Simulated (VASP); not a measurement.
Input of a VASP 6.6.1 run:

File INCAR:

```
SYSTEM = P
PREC = Accurate
ENCUT = 500
EDIFF = 1E-6
ISMEAR = -1
SIGMA = 0.02
LREAL = .FALSE.
LASPH = .TRUE.
NELM = 120
ALGO = Normal
ISIF = 2
LWAVE = .FALSE.
LCHARG = .FALSE.
GGA = CA
NBANDS = 12
GGA_COMPAT = .FALSE.
```

Contents of KPOINTS:

```
Automatic mesh
0
G
  9 9 9
  0 0 0
```

POSCAR

```
P
1.0
    1.7042057764      0.9839236638      2.9261877332
   -1.7042057764      0.9839236638      2.9261877332
    0.0000000000     -1.9678473275      2.9261877332
P
2
Direct
    0.2335553723      0.2335553723      0.2335553723
    0.7664446277      0.7664446277      0.7664446277
```

Potentials or basis: VASP PAW LDA potentials, release 64 (P).

Command:

```console
$ cat potpaw_LDA.64/P/POTCAR > POTCAR
$ mpirun -np 1 vasp_std > vasp.out
```

Problem. What does it give for the pressure?

Solution. 1.0 GPa.

Problem. What does it give for the band gap on the k mesh?

Solution. Zero (bands 5 and 6 overlap by 0.98 eV).

Forces on the atoms (eV/Å):
```
P    0.000  0.000  0.014
P    0.000  0.000 -0.014
```

Run time: the LDA single point behind this (2 atoms in its input) took 20 s of wall time on one MPI rank of Intel Xeon Platinum 8259CL (Skylake/Cascade Lake). The host was shared with other jobs, which can slow a run.
